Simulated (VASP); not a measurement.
# TePb3Se2 (I4/mmm) in VASP: single point with PBE

Aim: the single point of TePb3Se2 with PBE.

Program: VASP 6.6.1. These are calculated values, not measurements. Logs are shortened: lines on timing, memory, paths and dates and some standing lists are left out, and cuts for length are marked.

## (1) The cell of the first run

The structure is tetragonal, space group I4/mmm (No. 139). The conventional cell has a = 4.492 Å, b = 4.492 Å, c = 18.992 Å, α = 90.00°, β = 90.00°, γ = 90.00°. Within 4.2 Å of Te (site symmetry 4/mmm) lie 6 Pb at 3.18 to 3.27 Å. Pb (site symmetry 4mm) has 5 Se at 3.07 to 3.18 Å and 1 Te at 3.27 Å within 4.0 Å. Pb (site symmetry 4/mmm) has 2 Se at 3.16 Å and 4 Te at 3.18 Å within 4.2 Å. Within 4.0 Å of Se (site symmetry 4mm) lie 6 Pb at 3.07 to 3.18 Å.

## (2) Single point, PBE

INCAR

```
SYSTEM = TePb3Se2
  ALGO = Normal
  EDIFF = 1E-6
  ENCUT = 500
  GGA = PE
  GGA_COMPAT = .False.
  ISIF = 2
  ISMEAR = 0
  LASPH = .True.
  LCHARG = .True.
  LELF = .True.
  LREAL = .False.
  LVHAR = .True.
  LWAVE = .False.
  NBANDS = 39
  NELM = 120
  PREC = Accurate
  SIGMA = 0.1
```

KPOINTS

```
k-points
0
Gamma
  6 6 6
  0 0 0
```

POSCAR

```
TePb3Se2
1.0
   -2.2460641000      2.2460641000      9.4958215000
    2.2460641000     -2.2460641000      9.4958215000
    2.2460641000      2.2460641000     -9.4958215000
Te Pb Se
1 3 2
Direct
    0.0000000000      0.0000000000      0.0000000000
    0.8280610000      0.8280610000      0.0000000000
    0.5000000000      0.5000000000      0.0000000000
    0.1719390000      0.1719390000      0.0000000000
    0.6663190000      0.6663190000      0.0000000000
    0.3336810000      0.3336810000      0.0000000000
```

Potentials or basis: VASP PAW PBE potentials, release 64 (Te, Pb_d, Se).

The run is started by

```bash
$ cat potpaw_PBE.64/Te/POTCAR potpaw_PBE.64/Pb_d/POTCAR potpaw_PBE.64/Se/POTCAR > POTCAR
$ mpirun -np 1 vasp_std > vasp.out
```

OUTCAR:

```text
SYSTEM = TePb3Se2
   EDIFF = 1E-6
   ENCUT = 500
   GGA = PE
   ISIF = 2
   ISMEAR = 0
   LASPH = .True.
   LREAL = .False.
   NELM = 120
   PREC = Accurate

 ion  position               nearest neighbor table
   1  0.000  0.000  0.000-   3 3.18   3 3.18   3 3.18   3 3.18   4 3.27   2 3.27
   2  0.828  0.828  0.000-   5 3.07   6 3.18   6 3.18   6 3.18   6 3.18   1 3.27
   3  0.500  0.500  0.000-   5 3.16   6 3.16   1 3.18   1 3.18   1 3.18   1 3.18
   4  0.172  0.172  0.000-   6 3.07   5 3.18   5 3.18   5 3.18   5 3.18   1 3.27
   5  0.666  0.666  0.000-   2 3.07   3 3.16   4 3.18   4 3.18   4 3.18   4 3.18
   6  0.334  0.334  0.000-   4 3.07   3 3.16   2 3.18   2 3.18   2 3.18   2 3.18

  LATTYP: Found a body centered tetragonal cell.
 ALAT       =     4.4921282000
 C/A-ratio  =     4.2277606859

  Lattice vectors:

 A1 = (  -2.2460641000,   2.2460641000,   9.4958215000)
 A2 = (   2.2460641000,  -2.2460641000,   9.4958215000)
 A3 = (   2.2460641000,   2.2460641000,  -9.4958215000)

Analysis of symmetry for initial positions (statically):
=====================================================================
 Subroutine PRICEL returns:
 Original cell was already a primitive cell.

 Routine SETGRP: Setting up the symmetry group for a
 body centered tetragonal supercell.

 Subroutine GETGRP returns: Found 16 space group operations
 (whereof 16 operations were pure point group operations)
 out of a pool of 16 trial point group operations.

The static configuration has the point symmetry D_4h.

Analysis of symmetry for dynamics (positions and initial velocities):
=====================================================================
 Subroutine PRICEL returns:
 Original cell was already a primitive cell.

 Routine SETGRP: Setting up the symmetry group for a
 body centered tetragonal supercell.

 Subroutine GETGRP returns: Found 16 space group operations
 (whereof 16 operations were pure point group operations)
 out of a pool of 16 trial point group operations.

The dynamic configuration has the point symmetry D_4h.

 Subroutine INISYM returns: Found 16 space group operations
 (whereof 16 operations are pure point group operations),
 and found     1 'primitive' translations

----------------------------------------------------------------------------------------

                                     Primitive cell

  volume of cell :     191.6182

  direct lattice vectors                    reciprocal lattice vectors
    -2.246064100  2.246064100  9.495821500     0.000000000  0.222611634  0.052654739
     2.246064100 -2.246064100  9.495821500     0.222611634  0.000000000  0.052654739
     2.246064100  2.246064100 -9.495821500     0.222611634  0.222611634  0.000000000

  length of vectors
    10.013003238 10.013003238 10.013003238     0.228754150  0.228754150  0.314820392

  position of ions in fractional coordinates (direct lattice)
     0.000000000  0.000000000  0.000000000
     0.828061000  0.828061000  0.000000000
     0.500000000  0.500000000  0.000000000
     0.171939000  0.171939000  0.000000000
     0.666319000  0.666319000  0.000000000
     0.333681000  0.333681000  0.000000000

  ion indices of the primitive-cell ions
   primitive index   ion index
                 1           1
                 2           2
                 3           3
                 4           4
                 5           5
                 6           6

----------------------------------------------------------------------------------------

 KPOINTS: k-points

Automatic generation of k-mesh.
 Grid dimensions read from file:
 generate k-points for:    6    6    6

 Generating k-lattice:

  Cartesian coordinates                     Fractional coordinates (reciprocal lattice)
     0.000000000  0.037101939  0.008775790     0.166666667  0.000000000  0.000000000
     0.037101939  0.000000000  0.008775790     0.000000000  0.166666667  0.000000000
     0.037101939  0.037101939  0.000000000     0.000000000  0.000000000  0.166666667

  Length of vectors
     0.038125692  0.038125692  0.052470065

  Shift w.r.t. Gamma in fractional coordinates (k-lattice)
     0.000000000  0.000000000  0.000000000

 Subroutine IBZKPT returns following result:
 ===========================================

 Found     30 irreducible k-points:

 Following reciprocal coordinates:
            Coordinates               Weight
  0.000000  0.000000  0.000000      1.000000
  0.166667  0.000000 -0.000000      8.000000
  0.333333  0.000000 -0.000000      8.000000
  0.500000  0.000000 -0.000000      4.000000
  0.166667  0.166667 -0.000000      8.000000
  0.333333  0.166667 -0.000000     16.000000
[... 16 lines left out ...]
 -0.333333 -0.333333  0.166667      8.000000
 -0.166667 -0.333333  0.166667      8.000000
 [... further k-points ...]
   k-points           NKPTS =     30   k-points in BZ     NKDIM =     30   number of bands    NBANDS=     39
   number of dos      NEDOS =    301   number of ions     NIONS =      6
   total plane-waves  NPLWV = 512000
   dimension x,y,z NGX =    80 NGY =   80 NGZ =   80
   dimension x,y,z NGXF=   160 NGYF=  160 NGZF=  160
   ions per type =               1   3   2
   NGX,Y,Z   is equivalent  to a cutoff of  13.28, 13.28, 13.28 a.u.
   NGXF,Y,Z  is equivalent  to a cutoff of  26.56, 26.56, 26.56 a.u.
 SYSTEM =  TePb3Se2
   PREC   = accura    normal or accurate (medium, high low for compatibility)
   ISTART =      0    job   : 0-new  1-cont  2-samecut
   ICHARG =      2    charge: 1-file 2-atom 10-const
   ISPIN  =      1    spin polarized calculation?
   LNONCOLLINEAR =      F non collinear calculations
   LSORBIT =      F    spin-orbit coupling
   LASPH  =      T    aspherical Exc in radial PAW
   ENCUT  =  500.0 eV  36.75 Ry    6.06 a.u.  18.26 18.26 18.26*2*pi/ulx,y,z
   NELM   =    120;   NELMIN=  2; NELMDL= -5     # of ELM steps
   EDIFF  = 0.1E-05   stopping-criterion for ELM
   LREAL  =      F    real-space projection
[... 7 lines left out ...]
   TEBEG  =    0.0;   TEEND  =   0.0 temperature during run
   PSTRESS=    0.0 pullay stress
   NELECT =      60.0000    total number of electrons
   NUPDOWN=      -1.0000    fix difference up-down
   EMIN   =  10.00;   EMAX   =-10.00  energy-range for DOS
   EFERMI =   0.00;   METHOD = LEGACY
   ISMEAR =     0;   SIGMA  =   0.10  broadening in eV -4-tet -1-fermi 0-gaus
   EFERMI_NEDOS =   21; number of points for ismear=-14 and -15
   IALGO  =     38    algorithm
   IMIX   =      4    mixing-type and parameters
     AMIX     =   0.40;   BMIX     =  1.00
     AMIX_MAG =   1.60;   BMIX_MAG =  1.00
  volume/ion in A,a.u.               =      31.94       215.52
  Fermi-wavevector in a.u.,A,eV,Ry     =   1.111680  2.100770 16.814509  1.235832
  Thomas-Fermi vector in A             =   2.248245
   LORBIT       =      0    0 simple, 1 ext, 2 COOP (PROOUT), +10 PAW based schemes
   GGA     = PE    functional components
   LHFCALC =     F    Hartree Fock is set to
   AEXX    =    0.0000 exact exchange contribution
   IVDW    =     0    specifies the selected vdW correction
   LEPSILON=     F    determine dielectric tensor
   LRPA    =     F    only Hartree local field effects (RPA)
 non-spin polarized calculation
 Gauss-broadening in eV      SIGMA  =   0.10
  energy-cutoff  :      500.00
  volume of cell :      191.62
 maximum number of plane-waves:      4903
 NGX is ok and might be reduce to    80

 number of electron      60.0000002 magnetization

 Free energy of the ion-electron system (eV)
  ---------------------------------------------------
  ext. energy  EPLUGINS =         0.00000000
  ---------------------------------------------------
  free energy    TOTEN  =       -23.79031835 eV

  energy without entropy =      -23.79029418  energy(sigma->0) =      -23.79030627

 E-fermi :   4.9114     XC(G=0):  -9.2141

 val. band max:        4.7001749596   @ k =   0.5000   0.0000  -0.0000
 cond. band min:       5.1225923832   @ k =   0.5000   0.0000  -0.0000
 fundamental gap:      0.4224174235
 Fermi energy:         4.9114070011

 k-point     1 :       0.0000    0.0000    0.0000
  band No.  band energies     occupation
      1     -12.1754      2.00000
      2     -12.1427      2.00000
      3     -12.1340      2.00000
      4     -12.1321      2.00000
      5     -12.1237      2.00000
      6     -12.1208      2.00000
[... 31 lines left out ...]
     38       9.2578      0.00000
     39       9.2578      0.00000

 k-point     2 :       0.1667    0.0000   -0.0000
  band No.  band energies     occupation
      1     -12.1684      2.00000
      2     -12.1381      2.00000
      3     -12.1328      2.00000
      4     -12.1277      2.00000
      5     -12.1275      2.00000
      6     -12.1233      2.00000
[... 31 lines left out ...]
     38       8.9120      0.00000
     39       9.1496      0.00000

 k-point     3 :       0.3333    0.0000   -0.0000
  band No.  band energies     occupation
      1     -12.1537      2.00000
      2     -12.1343      2.00000
      3     -12.1341      2.00000
      4     -12.1312      2.00000
      5     -12.1279      2.00000
      6     -12.1201      2.00000
[... 31 lines left out ...]
     38       8.4360      0.00000
     39       8.9959      0.00000

 k-point     4 :       0.5000    0.0000   -0.0000
  band No.  band energies     occupation
      1     -12.1417      2.00000
      2     -12.1401      2.00000
      3     -12.1368      2.00000
      4     -12.1363      2.00000
      5     -12.1220      2.00000
      6     -12.1218      2.00000
[... 31 lines left out ...]
     38       8.3632      0.00000
     39       8.8139      0.00000
[... 754 lines left out ...]
     38       7.7204      0.00000
     39       9.5435      0.00000

 k-point    23 :      -0.3333   -0.3333    0.1667
  band No.  band energies     occupation
      1     -12.1672      2.00000
      2     -12.1339      2.00000
      3     -12.1336      2.00000
      4     -12.1271      2.00000
      5     -12.1257      2.00000
      6     -12.1248      2.00000
[... 31 lines left out ...]
     38       9.2860      0.00000
     39       9.9380      0.00000

 k-point    24 :      -0.1667   -0.3333    0.1667
  band No.  band energies     occupation
      1     -12.1710      2.00000
      2     -12.1381      2.00000
      3     -12.1321      2.00000
      4     -12.1276      2.00000
      5     -12.1263      2.00000
      6     -12.1234      2.00000
[... 31 lines left out ...]
     38       9.0815      0.00000
     39       9.5424      0.00000

 [... further k-points ...]
[... 5 lines left out ...]
  --------------------------------------------------------------------------------------
  -------------------------------------------------------------------------------------
  Total       -0.0513077     -0.0513077     -0.0186473      0.0000000     -0.0000000      0.0000000
  in kB       -0.4289988     -0.4289988     -0.1559156      0.0000000     -0.0000000      0.0000000
  external PRESSURE =      -0.3379711 kB  Pullay stress =       0.0000000 kB

 VOLUME and BASIS-vectors are now :
 -----------------------------------------------------------------------------
  energy-cutoff  :      500.00
  volume of cell :      191.62
      direct lattice vectors                 reciprocal lattice vectors
    -2.246064100  2.246064100  9.495821500     0.000000000  0.222611634  0.052654739
     2.246064100 -2.246064100  9.495821500     0.222611634  0.000000000  0.052654739
     2.246064100  2.246064100 -9.495821500     0.222611634  0.222611634  0.000000000

 POSITION                                       TOTAL-FORCE (eV/Angst)
 -----------------------------------------------------------------------------------
      0.00000      0.00000      0.00000         0.000000      0.000000      0.000000
      0.00000      0.00000     15.72624         0.000000      0.000000     -0.002626
      0.00000      0.00000      9.49582         0.000000      0.000000      0.000000
      0.00000      0.00000      3.26540        -0.000000     -0.000000      0.002626
      0.00000      0.00000     12.65449        -0.000000     -0.000000      0.004095
      0.00000      0.00000      6.33715         0.000000      0.000000     -0.004095
 -----------------------------------------------------------------------------------
    total drift:                                0.000000      0.000000     -0.000000

  FREE ENERGIE OF THE ION-ELECTRON SYSTEM (eV)
  ---------------------------------------------------
  free  energy   TOTEN  =       -23.7903183541 eV

  energy  without entropy=      -23.7902941764  energy(sigma->0) =      -23.79030627
```

Run time: 28 min. Hardware: 1 thread of Oxide Virtual Turin-like, shared host; peak memory 0.98 GiB.

Results:

- Free energy: -23.7903 eV
- Pressure: 0.0 GPa
- Largest force: 0.004 eV/Å
- Band gap on the k mesh: 0.42 eV

Forces in eV/Å, atoms in the order of the input:
```
Te   0.000  0.000  0.000
Pb   0.000  0.000 -0.003
Pb   0.000  0.000  0.000
Pb   0.000  0.000  0.003
Se   0.000  0.000  0.004
Se   0.000  0.000 -0.004
```

Levels at points of the mesh, in eV from the valence-band top:
```
           k point  band 28  band 29  band 30  band 31  band 32  band 33
(0.00, 0.00, 0.00)    -1.55    -1.50    -1.50     3.69     3.88     4.00
(0.50, 0.00, 0.00)    -0.76    -0.56     0.00     0.42     1.20     1.39
(0.50, 0.50, 0.00)    -2.78    -1.52    -1.23     2.78     2.87     3.68
(0.50, 0.50, 0.50)    -1.86    -0.82    -0.40     1.79     2.06     3.66
```

Caveat: spin-orbit coupling is left out, which moves the levels of the heavy elements.
